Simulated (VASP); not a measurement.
A run of VASP 6.6.1 is set up as follows.

Contents of INCAR:

```
  ALGO = Fast
  EDIFF = 1E-6
  ENCUT = 520
  GGA = PE
  ISIF = 2
  ISMEAR = 0
  LASPH = T
  LCHARG = T
  LELF = T
  LREAL = F
  LVHAR = T
  LWAVE = F
  NBANDS = 31
  NELM = 80
  PREC = Accurate
  SIGMA = 0.1
```

File KPOINTS:

```
k-points
0
Gamma
  10 10 10
```

File POSCAR:

```
Y3Nb
1.0
    4.7864376351      0.0000000000      0.0000000000
    0.0000000000      4.7864376351      0.0000000000
    0.0000000000      0.0000000000      4.7864376351
Y Nb
3 1
Direct
    0.0000000000      0.5000000000      0.5000000000
    0.5000000000      0.0000000000      0.5000000000
    0.5000000000      0.5000000000      0.0000000000
    0.0000000000      0.0000000000      0.0000000000
```

Potentials or basis: VASP PAW PBE potentials, release 64 (Y_sv, Nb_sv).

Launch:

```sh
$ cat potpaw_PBE.64/Y_sv/POTCAR potpaw_PBE.64/Nb_sv/POTCAR > POTCAR
$ mpirun -np 1 vasp_std > vasp.out
```

What does it give for the pressure?

-0.2 GPa.

Estimate the band gap on the k mesh.

zero (bands 23 and 24 overlap by 1.23 eV).

Run time: the PBE single point behind this (4 atoms in its input) took 9.8 min on one MPI rank of Intel Xeon 8259CL. The host was shared, so the time is rough.
